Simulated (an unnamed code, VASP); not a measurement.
ZnSe5: VASP beside the unnamed code

Contents of INCAR:

```
PREC = Accurate ; ENCUT = 600
EDIFF = 1E-6 ; ISMEAR = 0
SIGMA = 0.1 ; LREAL = False
LASPH = True ; NELM = 100
ALGO = Normal ; ISIF = 3
LWAVE = False ; LCHARG = False
GGA = PE ; IBRION = 2
NSW = 90 ; EDIFFG = -0.04
```

KPOINTS

```
regular mesh
0
Gamma
  3 3 4
```

Contents of POSCAR:

```
ZnSe5
1.0
    6.6600383100      0.0000000000      0.0000000000
   -3.3300191600      5.7677623700      0.0000000000
    0.0000000000      0.0000000000      5.4126864900
Zn Se
1 5
Direct
    0.0000000000      0.0000000000      0.5000000000
    0.5031474200      0.0000000000      0.0000000000
    0.6666666700      0.3333333300      0.5000000000
    0.4968525800      0.4968525800      0.0000000000
    0.3333333300      0.6666666700      0.5000000000
    0.0000000000      0.5031474200      0.0000000000
```

Input for the unnamed code:

```yaml
crystal:
  lattice:
    - [6.66003831, 0.0, 0.0]
    - [-3.33001916, 5.76776237, 0.0]
    - [0.0, 0.0, 5.41268649]
  atoms:
    - { symbol: Zn, position: [0.0, 0.0, 0.5] }
    - { symbol: Se, position: [0.50314742, 0.0, 0.0] }
    - { symbol: Se, position: [0.66666667, 0.33333333, 0.5] }
    - { symbol: Se, position: [0.49685258, 0.49685258, 0.0] }
    - { symbol: Se, position: [0.33333333, 0.66666667, 0.5] }
    - { symbol: Se, position: [0.0, 0.50314742, 0.0] }
basis:
  ecutwfc: 420
kpoints:
  mp_grid: { grid: [3, 3, 4] }
hamiltonian:
  xc: pbe
scf:
  occupations: { method: gaussian, width: 0.1 }
  lower_state_search: "off"
output:
  forces: true
  stress: true
  eigenvalues: true
relax:
  adjacent_minimum: "off"
  f_tol: 0.04
  max_steps: 70
  cell: { stress_tol: 0.4 }
```

Change from the starting cell: species swapped into the SrMg5 type (P-62m, No. 189).

Alike in both runs: task relaxation of cell and atoms; functional PBE; k mesh 3 × 3 × 4; occupations gaussian, width 0.1 eV; no spin polarisation.

|  | VASP | unnamed code |
| --- | --- | --- |
| version | VASP 6.6.1 | unnamed code |
| potentials or method | VASP PAW PBE potentials, release 64 (Zn, Se), cutoff 600 eV | scalar-relativistic, plane waves, PAW |
| valence electrons in the cell | 42 | 92 |

VASP gave:

| Quantity | Value |
| --- | --- |
| gap on the k mesh at the Fermi level, each at its own relaxed structure (eV) | none |
| relaxed volume (Å³/atom) | 26.84 |
| relaxed cell length with the largest relative difference (Å) | 7.263 |

**Question.** What did the unnamed code give for the same quantities?

**Answer.** gap on the k mesh at the Fermi level, each at its own relaxed structure (eV): none; relaxed volume (Å³/atom): 21.89; relaxed cell length with the largest relative difference (Å): 6.498.

A gap of «none» marks a metal or a gap that the smearing closes. One of these differences is far larger than is usual between the two programs; its cause wasn't traced. VASP's potentials hold 42 valence electrons a cell and the unnamed code's 92, so a difference there can come from the potentials and not from the codes.

The k mesh is coarse, so the values compare programs but aren't converged. Noted on VASP's run: the volume moved by over 15 %.

Cost of the runs:

- unnamed code: 191 s of wall time on 1 thread of an Intel Xeon Platinum 8259CL (Skylake/Cascade Lake), started by `dft run input.yaml --threads 1 --pin off --max-ram 2560MiB --backend cpu --events-out ev --progress --plain --runs-dir out`.

Each run was timed once on a host shared with other jobs, which can slow it. The unnamed code's time covers its whole relaxation, of 14 steps. The unnamed code was a development build. These times show the scale of the cost.
